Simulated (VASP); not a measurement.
The system is LaPSe4.

```
La P Se
1.0
     0.00000    4.48178    4.48178
     4.48178    0.00000    4.48178
     4.48178    4.48178    0.00000
La P Se
1 1 4
Direct
  0.00000 0.00000 0.00000
  0.25000 0.25000 0.25000
  0.12493 0.62502 0.62502
  0.62502 0.62502 0.12493
  0.62502 0.62502 0.62502
  0.62502 0.12493 0.62502
```

The cell was generated, and may not be a known phase.

```yaml
Program: VASP 6.6.1
Task: relaxation of cell and atoms
Functional: PBE
Potentials_or_basis: VASP PAW PBE potentials, release 64 (La, P, Se)
Cutoff: 500 eV
k_mesh: 3 × 3 × 3
Occupations: gaussian, width 0.15 eV
Spin: no spin polarisation
```

At the start: pressure -10.0 GPa; volume 30.01 Å³/atom.

Task: How do energy, volume and symmetry change on relaxing?

Result: Over 5 steps the energy falls by 313.3 meV/atom and the volume is 22.32 Å³/atom (-25.6 %); space group F-43m (No. 216, to 0.1 Å) before and after.

Step by step:
```tsv
step	energy change (eV)	largest force (eV/Å)	pressure (GPa)	volume (Å³)
1	0.0000	0.1895	-9.99	180.05
2	-1.8672	0.2450	-0.72	135.55
3	-1.8711	0.2391	-0.01	133.99
4	-1.8788	0.0898	0.03	133.97
5	-1.8800	0.0007	0.07	133.95
```

Final structure:
```yaml
crystal:
  lattice:
    - [0.00000, 4.06103, 4.06103]
    - [4.06103, 0.00000, 4.06103]
    - [4.06103, 4.06103, 0.00000]
  atoms:
    - { symbol: La, position: [0.00000, 0.00000, 0.00000] }
    - { symbol: P, position: [0.25000, 0.25000, 0.25000] }
    - { symbol: Se, position: [0.13073, 0.62309, 0.62309] }
    - { symbol: Se, position: [0.62309, 0.62309, 0.13073] }
    - { symbol: Se, position: [0.62309, 0.62309, 0.62309] }
    - { symbol: Se, position: [0.62309, 0.13073, 0.62309] }
```

Caveat: the k points lie up to 0.45 Å⁻¹ apart in the final cell, too coarse for converged energies and pressures of a metal; the volume moved by over 15 % at a fixed basis, so the end points are rough.

The PBE cell relaxation behind this (6 atoms in its input) took 91 s of wall time on one MPI rank of Intel Xeon 8481C. Launch command: `mpirun -np 1 vasp_std > vasp.out`. The host was shared, so the time is rough.
